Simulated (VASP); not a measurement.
# TaNiN2: relaxation of cell and atoms with PBE

Crystal: TaNiN2.

```
Ta Ni N
1.0
     3.08111    0.00000    0.00000
    -1.54056    2.66833    0.00000
     0.00000   -1.77888    5.71093
Ta Ni N
1 1 2
Direct
  0.50000 0.00000 0.50000
  0.00000 0.00000 0.00000
  0.11900 0.23800 0.35700
  0.88100 0.76200 0.64300
```

- Program: VASP 6.6.1
- Task: relaxation of cell and atoms
- Functional: PBE
- Potentials or basis: VASP PAW PBE potentials, release 64 (Ta_pv, Ni, N)
- Cutoff: 600 eV
- k mesh: 7 × 7 × 7
- Occupations: methfessel-paxton, width 0.0145 eV
- Spin: no spin polarisation
- Dipole correction: no
- Further INCAR settings: ALGO = Normal; EDIFF = 1e-06; IBRION = 2; EDIFFG = -0.01; NSW = 60; ISIF = 3

| Property | Result |
| --- | --- |
| Relaxed volume | 12.32 Å³/atom |
| Relaxed cell | a = 3.124 Å, b = 3.124 Å, c = 6.105 Å, α = 104.83°, β = 90.00°, γ = 120.00° |
| Space group after relaxing (to 0.1 Å) | R-3m (No. 166) |
| Energy gained by relaxing | 519.3 meV/atom |
| Ionic steps | 14 |
| Pressure after relaxing | 0.0 GPa |
| Band gap on the k mesh | zero (an odd number of electrons rules out a gap without spin polarisation) |

The path:
```csv
step,energy change (eV),largest force (eV/Å),pressure (GPa),volume (Å³)
1,0.0000,7.7623,37.14,46.95
2,1.4639,3.8733,-30.60,67.72
3,-1.7309,1.2182,-13.16,54.12
4,-1.7454,1.5876,-10.77,53.54
5,-1.7462,1.7405,-9.87,53.31
6,-2.0020,0.2912,3.09,49.10
7,-2.0130,0.1394,0.53,49.75
8,-2.0736,0.1038,0.31,49.40
9,-2.0770,0.0907,0.28,49.29
10,-2.0770,0.0905,0.22,49.28
11,-2.0772,0.0510,-0.40,49.38
12,-2.0773,0.0085,-0.15,49.34
13,-2.0773,0.0061,0.10,49.27
14,-2.0773,0.0002,0.02,49.30
```

Final structure:
```
CELL_PARAMETERS angstrom
3.12416 0.00000 0.00000
-1.56208 2.70561 0.00000
0.00000 -1.80373 5.83236
ATOMIC_POSITIONS crystal
Ta 0.50000 0.00000 0.50000
Ni 0.00000 0.00000 0.00000
N 0.10496 0.20992 0.31488
N 0.89504 0.79008 0.68512
```

Levels at points of the mesh, in eV from the Fermi level:
| k point | band 13 | band 14 | band 15 | band 16 | band 17 | band 18 | band 19 |
| --- | --- | --- | --- | --- | --- | --- | --- |
| (0.00, 0.00, 0.00) | -0.92 | -0.92 | -0.84 | -0.84 | 1.40 | 1.40 | 1.79 |

It took 13 min on 1 thread of AMD EPYC 7R43 64-Core Processor (Zen 3), on a shared host, peak memory 0.2 GiB.

Caveat: spin-orbit coupling is left out, which moves the levels of the heavy elements; the run has no spin polarisation. Spin polarisation is off, so any magnetic state and its effect on volume and gap are missing.
